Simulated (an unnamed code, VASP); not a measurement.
## One calculation of CuAu, two programs

File INCAR:

```
SYSTEM = CuAu
PREC = Accurate
ENCUT = 520
EDIFF = 1E-6
ISMEAR = 0
SIGMA = 0.15
LREAL = .FALSE.
LASPH = .TRUE.
NELM = 80
ALGO = Fast
ISIF = 2
LWAVE = .FALSE.
LCHARG = .FALSE.
GGA = PS
NBANDS = 18
```

KPOINTS

```
regular mesh
0
G
  18 18 14
  0 0 0
```

File POSCAR:

```
CuAu
1.0
    2.9120000000      0.0000000000      0.0000000000
    0.0000000000      2.9120000000      0.0000000000
    0.0000000000      0.0000000000      3.6700000000
Cu Au
1 1
Direct
    0.5000000000      0.5000000000      0.5000000000
    0.0000000000      0.0000000000      0.0000000000
```

Input for the unnamed code:

```yaml
crystal:
  lattice:
    - [2.912, 0.0, 0.0]
    - [0.0, 2.912, 0.0]
    - [0.0, 0.0, 3.67]
  atoms:
    - { symbol: Cu, position: [0.5, 0.5, 0.5] }
    - { symbol: Au, position: [0.0, 0.0, 0.0] }
basis:
  ecutwfc: 420
kpoints:
  mp_grid: { grid: [18, 18, 14] }
hamiltonian:
  xc: pbesol
scf:
  occupations: { method: gaussian, width: 0.15 }
output:
  forces: true
  stress: true
  eigenvalues: true
```

Change from the starting cell: strain +0.0400 x Voigt [1, 1, 0, 0, 0, 0], atoms carried along.

Alike in both runs: task single point; functional PBEsol; k mesh 18 × 18 × 14; occupations gaussian, width 0.15 eV; no spin polarisation.

|  | VASP | unnamed code |
| --- | --- | --- |
| version | VASP 6.6.1 | unnamed code |
| potentials or method | VASP PAW PBE potentials, release 64 (Cu, Au) | scalar-relativistic, plane waves, PAW |
| plane-wave cutoff (eV) | 520 | 420 |
| valence electrons in the cell | 22 | 38 |

|  | VASP | unnamed code | unnamed code less VASP |
| --- | --- | --- | --- |
| gap on the k mesh at the Fermi level (eV) | none | none | - |
| pressure (GPa) | -12.3 | -12.2 | +0.12 |
| traceless stress, the component that is largest in VASP (GPa) | 0.38 | 0.34 | -0.039 |

VASP's potentials were made for PBE, not for PBEsol. A gap of «none» marks a metal or a gap that the smearing closes. VASP's potentials hold 22 valence electrons a cell and the unnamed code's 38, so a difference there can come from the potentials and not from the codes.

Spin-orbit coupling is off throughout.

How long it took:

|  | unnamed code | VASP |
| --- | --- | --- |
| wall time | 12 s | not given |
| run on | 1 thread | 1 core |
| processor | Arm Neoverse V2 | AMD EPYC 9R14 (Zen 4) |
| launch command | `dft run input.yaml --threads 1 --pin off --max-ram 2560MiB --backend cpu --events-out ev --progress --plain --runs-dir out` | `mpirun -np 1 vasp_std > vasp.out` |

Each run was timed once on a host shared with other jobs, which can slow it. A run may also have computed things that aren't shown. The unnamed code was a development build.
